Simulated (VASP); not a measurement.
# WSe2 in VASP: single point with PBEsol+D3(BJ)

Aim: the single point of WSe2 with PBEsol+D3(BJ).

Program: VASP 6.6.1. These are calculated values, not measurements. Logs are shortened: lines on timing, memory, paths and dates and some standing lists are left out, and cuts for length are marked.

**1. The cell of the first run**

The cell holds a slab with vacuum, 3 atoms: a = 3.208 Å, b = 3.208 Å, c = 24.760 Å, α = 90.00°, β = 90.00°, γ = 120.00°.

**2. Single point, PBEsol+D3(BJ)**

INCAR

```
SYSTEM = WSe2
ALGO = Normal ; DIPOL = 0.5 0.5 0.381
EDIFF = 1E-6 ; ENCUT = 400
GGA = PS ; GGA_COMPAT = .FALSE.
IDIPOL = 3 ; ISIF = 2
ISMEAR = 0 ; IVDW = 12
LASPH = .TRUE. ; LCHARG = .FALSE.
LDIPOL = .TRUE. ; LREAL = .FALSE.
LWAVE = .FALSE. ; NBANDS = 20
NELM = 120 ; NELMDL = -8
PREC = Accurate ; SIGMA = 0.04
```

KPOINTS

```
k-points
0
G
  12 12 1
  0 0 0
```

POSCAR

```
WSe2
1.0
    3.2080239989      0.0000000000      0.0000000000
   -1.6040119995      2.7782302790      0.0000000000
    0.0000000000      0.0000000000     24.7600000000
Se W
2 1
Direct
    0.6666666667      0.3333333333      0.3121900090
    0.6666666667      0.3333333333      0.4488139588
    0.3333333333      0.6666666667      0.3805117434
```

Potentials or basis: VASP PAW PBE potentials, release 64 (Se, W_sv).

On the command line:

```console
$ cat potpaw_PBE.64/Se/POTCAR potpaw_PBE.64/W_sv/POTCAR > POTCAR
$ mpirun -np 1 vasp_std > vasp.out
```

OUTCAR:

```text
SYSTEM = WSe2
   EDIFF = 1E-6
   ENCUT = 400
   GGA = PS
   ISIF = 2
   ISMEAR = 0
   IVDW = 12
   LASPH = .TRUE.
   LREAL = .FALSE.
   NELM = 120
   NELMDL = -8
   PREC = Accurate
 IVDW          = 12

 ion  position               nearest neighbor table
   1  0.667  0.333  0.312-   3 2.51   3 2.51   3 2.51
   2  0.667  0.333  0.449-   3 2.51   3 2.51   3 2.51
   3  0.333  0.667  0.381-   2 2.51   2 2.51   2 2.51   1 2.51   1 2.51   1 2.51

  LATTYP: Found a hexagonal cell.
 ALAT       =     3.2080239989
 C/A-ratio  =     7.7181467497

  Lattice vectors:

 A1 = (   3.2080239989,   0.0000000000,   0.0000000000)
 A2 = (  -1.6040119995,   2.7782302790,   0.0000000000)
 A3 = (   0.0000000000,   0.0000000000,  24.7600000000)

Analysis of symmetry for initial positions (statically):
=====================================================================
 Subroutine PRICEL returns:
 Original cell was already a primitive cell.

 Routine SETGRP: Setting up the symmetry group for a
 hexagonal supercell.

 Subroutine GETGRP returns: Found  6 space group operations
 (whereof  6 operations were pure point group operations)
 out of a pool of 24 trial point group operations.

The static configuration has the point symmetry C_3v.

Analysis of symmetry for dynamics (positions and initial velocities):
=====================================================================
 Subroutine PRICEL returns:
 Original cell was already a primitive cell.

 Routine SETGRP: Setting up the symmetry group for a
 hexagonal supercell.

 Subroutine GETGRP returns: Found  6 space group operations
 (whereof  6 operations were pure point group operations)
 out of a pool of 24 trial point group operations.

The dynamic configuration has the point symmetry C_3v.

 Subroutine INISYM returns: Found  6 space group operations
 (whereof  6 operations are pure point group operations),
 and found     1 'primitive' translations

----------------------------------------------------------------------------------------

                                     Primitive cell

  volume of cell :     220.6767

  direct lattice vectors                    reciprocal lattice vectors
     3.208023999  0.000000000  0.000000000     0.311718366  0.179970683  0.000000000
    -1.604011999  2.778230279  0.000000000     0.000000000  0.359941365  0.000000000
     0.000000000  0.000000000 24.760000000     0.000000000  0.000000000  0.040387722

  length of vectors
     3.208023999  3.208023999 24.760000000     0.359941365  0.359941365  0.040387722

  position of ions in fractional coordinates (direct lattice)
     0.666666667  0.333333333  0.312190009
     0.666666667  0.333333333  0.448813959
     0.333333333  0.666666667  0.380511743

  ion indices of the primitive-cell ions
   primitive index   ion index
                 1           1
                 2           2
                 3           3

----------------------------------------------------------------------------------------

 KPOINTS: k-points

Automatic generation of k-mesh.
 Grid dimensions read from file:
 generate k-points for:   12   12    1

 Generating k-lattice:

  Cartesian coordinates                     Fractional coordinates (reciprocal lattice)
     0.025976531  0.014997557  0.000000000     0.083333333  0.000000000  0.000000000
     0.000000000  0.029995114  0.000000000     0.000000000  0.083333333  0.000000000
     0.000000000  0.000000000  0.040387722     0.000000000  0.000000000  1.000000000

  Length of vectors
     0.029995114  0.029995114  0.040387722

  Shift w.r.t. Gamma in fractional coordinates (k-lattice)
     0.000000000  0.000000000  0.000000000

 Subroutine IBZKPT returns following result:
 ===========================================

 Found     19 irreducible k-points:

 Following reciprocal coordinates:
            Coordinates               Weight
  0.000000  0.000000  0.000000      1.000000
  0.083333  0.000000  0.000000      6.000000
  0.166667  0.000000  0.000000      6.000000
  0.250000  0.000000  0.000000      6.000000
  0.333333 -0.000000  0.000000      6.000000
  0.416667  0.000000  0.000000      6.000000
[... 11 lines left out ...]
  0.333333  0.250000  0.000000     12.000000
  0.333333  0.333333  0.000000      2.000000
   k-points           NKPTS =     19   k-points in BZ     NKDIM =     19   number of bands    NBANDS=     20
   number of dos      NEDOS =    301   number of ions     NIONS =      3
   total plane-waves  NPLWV =  93312
   dimension x,y,z NGX =    24 NGY =   24 NGZ =  162
   dimension x,y,z NGXF=    48 NGYF=   48 NGZF=  324
   ions per type =               2   1
   NGX,Y,Z   is equivalent  to a cutoff of  12.44, 12.44, 10.88 a.u.
   NGXF,Y,Z  is equivalent  to a cutoff of  24.87, 24.87, 21.75 a.u.
 SYSTEM =  WSe2
   PREC   = accura    normal or accurate (medium, high low for compatibility)
   ISTART =      0    job   : 0-new  1-cont  2-samecut
   ICHARG =      2    charge: 1-file 2-atom 10-const
   ISPIN  =      1    spin polarized calculation?
   LNONCOLLINEAR =      F non collinear calculations
   LSORBIT =      F    spin-orbit coupling
   LASPH  =      T    aspherical Exc in radial PAW
   ENCUT  =  400.0 eV  29.40 Ry    5.42 a.u.   5.23  5.23 40.38*2*pi/ulx,y,z
   NELM   =    120;   NELMIN=  2; NELMDL= -8     # of ELM steps
   EDIFF  = 0.1E-05   stopping-criterion for ELM
   LREAL  =      F    real-space projection
   EDIFFG = 0.1E-04   stopping-criterion for IOM
   NSW    =      0    number of steps for IOM
   IBRION =     -1    ionic relax: 0-MD 1-quasi-New 2-CG
   NFREE  =      0    steps in history (QN), initial steepest desc. (CG)
   ISIF   =      2    stress and relaxation
   ISYM   =      2    0-nonsym 1-usesym 2-fastsym
   POTIM  = 0.5000    time-step for ionic-motion
   TEBEG  =    0.0;   TEEND  =   0.0 temperature during run
   PSTRESS=    0.0 pullay stress
   NELECT =      26.0000    total number of electrons
   NUPDOWN=      -1.0000    fix difference up-down
   EMIN   =  10.00;   EMAX   =-10.00  energy-range for DOS
   EFERMI =   0.00;   METHOD = LEGACY
   ISMEAR =     0;   SIGMA  =   0.04  broadening in eV -4-tet -1-fermi 0-gaus
   EFERMI_NEDOS =   21; number of points for ismear=-14 and -15
   IALGO  =     38    algorithm
   IMIX   =      4    mixing-type and parameters
     AMIX     =   0.40;   BMIX     =  1.00
     AMIX_MAG =   1.60;   BMIX_MAG =  1.00
  volume/ion in A,a.u.               =      73.56       496.40
  Fermi-wavevector in a.u.,A,eV,Ry     =   0.802565  1.516629  8.763666  0.644111
  Thomas-Fermi vector in A             =   1.910267
   LORBIT       =      0    0 simple, 1 ext, 2 COOP (PROOUT), +10 PAW based schemes
   GGA     = PS    functional components
   LHFCALC =     F    Hartree Fock is set to
   AEXX    =    0.0000 exact exchange contribution
   IVDW    =    12    specifies the selected vdW correction
   LEPSILON=     F    determine dielectric tensor
   LRPA    =     F    only Hartree local field effects (RPA)
 non-spin polarized calculation
 Gauss-broadening in eV      SIGMA  =   0.04
  energy-cutoff  :      400.00
  volume of cell :      220.68
 maximum number of plane-waves:      4032
 NGX is ok and might be reduce to    24
   NGX = 11   NGY = 11   NGZ = 81

 dipolmoment           0.000000      0.000000     -0.000000 electrons x Angstroem

 number of electron      26.0000004 magnetization

 dipolmoment           0.000000      0.000000      0.000023 electrons x Angstroem

 Free energy of the ion-electron system (eV)
  ---------------------------------------------------
  ext. energy  EPLUGINS =         0.00000000
  ---------------------------------------------------
  free energy    TOTEN  =       -23.19665911 eV

  energy without entropy =      -23.19665911  energy(sigma->0) =      -23.19665911

 E-fermi :  -1.8594     XC(G=0):  -3.3433

 val. band max:       -2.0746040340   @ k =   0.3333   0.3333   0.0000
 cond. band min:      -0.4762690688   @ k =   0.1667   0.1667   0.0000
 fundamental gap:      1.5983349652
 Fermi energy:        -1.8594208658

 k-point     1 :       0.0000    0.0000    0.0000
  band No.  band energies     occupation
      1     -75.9397      2.00000
      2     -40.2549      2.00000
      3     -40.0358      2.00000
      4     -40.0358      2.00000
      5     -17.1799      2.00000
      6     -15.8880      2.00000
[... 12 lines left out ...]
     19       2.6917      0.00000
     20       3.1102      0.00000

 k-point     2 :       0.0833    0.0000    0.0000
  band No.  band energies     occupation
      1     -75.9387      2.00000
      2     -40.2509      2.00000
      3     -40.0568      2.00000
      4     -40.0406      2.00000
      5     -17.0631      2.00000
      6     -15.8271      2.00000
[... 12 lines left out ...]
     19       2.8391      0.00000
     20       3.2964      0.00000

 k-point     3 :       0.1667    0.0000    0.0000
  band No.  band energies     occupation
      1     -75.9359      2.00000
      2     -40.2399      2.00000
      3     -40.1137      2.00000
      4     -40.0539      2.00000
      5     -16.7270      2.00000
      6     -15.6519      2.00000
[... 12 lines left out ...]
     19       3.2557      0.00000
     20       3.7196      0.00000

 k-point     4 :       0.2500    0.0000    0.0000
  band No.  band energies     occupation
      1     -75.9321      2.00000
      2     -40.2248      2.00000
      3     -40.1906      2.00000
      4     -40.0720      2.00000
      5     -16.2171      2.00000
      6     -15.3886      2.00000
[... 314 lines left out ...]
 k-point    18 :       0.3333    0.2500    0.0000
  band No.  band energies     occupation
      1     -75.9232      2.00000
      2     -40.2885      2.00000
      3     -40.1969      2.00000
      4     -40.1890      2.00000
      5     -14.6305      2.00000
      6     -14.5803      2.00000
[... 12 lines left out ...]
     19       5.2321      0.00000
     20       6.4362      0.00000

 k-point    19 :       0.3333    0.3333    0.0000
  band No.  band energies     occupation
      1     -75.9227      2.00000
      2     -40.2639      2.00000
      3     -40.2344      2.00000
      4     -40.1869      2.00000
      5     -14.5228      2.00000
      6     -14.5207      2.00000
[... 12 lines left out ...]
     19       4.6649      0.00000
     20       6.6547      0.00000

------------------------ aborting loop because EDIFF is reached ----------------------------------------

 vacuum level on the upper side and lower side of the slab       (xc-potential included)        -0.007        -0.007

 Edisp (eV)   -0.89307

 E8    (eV) :    -0.6228

  FORCE on cell =-STRESS in cart. coord.  units (eV):
  Direction    XX          YY          ZZ          XY          YZ          ZX
  --------------------------------------------------------------------------------------
  -------------------------------------------------------------------------------------
  Total       1.09803     1.09803     0.31804    -0.00000     0.00000    -0.00000
  in kB       7.97204     7.97204     2.30905    -0.00000     0.00000    -0.00000
  external pressure =        6.08 kB  Pullay stress =        0.00 kB

 VOLUME and BASIS-vectors are now :
 -----------------------------------------------------------------------------
  energy-cutoff  :      400.00
  volume of cell :      220.68
      direct lattice vectors                 reciprocal lattice vectors
     3.208023999  0.000000000  0.000000000     0.311718366  0.179970683  0.000000000
    -1.604011999  2.778230279  0.000000000     0.000000000  0.359941365  0.000000000
     0.000000000  0.000000000 24.760000000     0.000000000  0.000000000  0.040387722

 POSITION                                       TOTAL-FORCE (eV/Angst)
 -----------------------------------------------------------------------------------
      1.60401      0.92608      7.72982        -0.000000     -0.000000     -0.099613
      1.60401      0.92608     11.11263        -0.000000      0.000000      0.107308
     -0.00000      1.85215      9.42147         0.000000     -0.000000     -0.007695
 -----------------------------------------------------------------------------------
    total drift:                                0.000000     -0.000000      0.000397

  FREE ENERGIE OF THE ION-ELECTRON SYSTEM (eV)
  ---------------------------------------------------
  free  energy   TOTEN  =       -24.0897255693 eV

  energy  without entropy=      -24.0897255693  energy(sigma->0) =      -24.08972557

 vacuum level on the upper side and lower side of the slab         2.991         2.991
```

Run time: 5.4 min. Hardware: 1 thread of AMD EPYC 7R43 (Zen 3), shared host; peak memory 0.26 GiB.

Results:

| Property | Result |
| --- | --- |
| Free energy | -24.0897 eV |
| Largest force | 0.107 eV/Å |
| Band gap on the k mesh | 1.60 eV (least direct gap 1.96 eV) |
| Dispersion energy per atom | -0.298 eV |

Forces in eV/Å, atoms in the order of the input:
```
Se   0.000  0.000 -0.100
Se   0.000  0.000  0.107
W    0.000  0.000 -0.008
```

Levels at points of the mesh, in eV from the valence-band top:
```tsv
k point	band 9	band 10	band 11	band 12	band 13	band 14	band 15	band 16	band 17	band 18
(0.00, 0.00, 0.00)	-2.22	-2.22	-1.01	-1.01	-0.64	3.25	3.25	3.41	3.41	4.45
(0.50, 0.00, 0.00)	-4.34	-2.95	-2.35	-1.08	-0.67	2.80	2.95	3.80	4.64	4.69
```

Caveat: the PAW data sets were made with another functional, which shifts forces and pressure a little; spin-orbit coupling is left out, which moves the levels of the heavy elements.
